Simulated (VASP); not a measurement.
Here is a VASP 6.6.1 calculation.

INCAR

```
PREC     = Accurate       # precision mode
ENCUT    = 520            # plane-wave cutoff, eV
EDIFF    = 1E-7           # SCF threshold, eV
ISMEAR   = -1             # smearing method
SIGMA    = 0.05           # smearing width, eV
LREAL    = False          # projectors in reciprocal space
LASPH    = True           # aspherical terms in the spheres
NELM     = 80             # most SCF steps
ALGO     = Normal         # electronic algorithm
ISIF     = 2              # what is computed and relaxed
LWAVE    = False          # write WAVECAR
LCHARG   = False          # write CHGCAR
GGA      = CA             # functional
NBANDS   = 11             # bands
```

KPOINTS

```
regular mesh
0
Gamma
  15 15 12
```

The input POSCAR:

```
MgB2
1.0
    3.0850007055     -0.0154250035     -0.0154250035
   -1.5558587977      2.6794014835     -0.0056459431
   -0.0176150000     -0.0176150000      3.5230000000
Mg B
1 2
Direct
    0.0000000000      0.0000000000      0.0000000000
    0.3333333333      0.6666666667      0.5000000000
    0.6666666667      0.3333333333      0.5000000000
```

Potentials or basis: VASP PAW LDA potentials, release 64 (Mg, B).

Command:

```sh
$ cat potpaw_LDA.64/Mg/POTCAR potpaw_LDA.64/B/POTCAR > POTCAR
$ mpirun -np 1 vasp_std > vasp.out
```

(1) What does it give for the largest force?

(2) Predict the pressure.

## Answers

(1) 0.024 eV/Å.

(2) -8.2 GPa.

Caveat: the cell differs from its parent crystal (equal xy, yz and zx shear strains of -1 %); the cell stands under tension.

The LDA single point behind this (3 atoms in its input) needed 3.1 min of wall time on one MPI rank of AMD EPYC 9R45 (Zen 5). The host was shared with other jobs, which can slow a run.
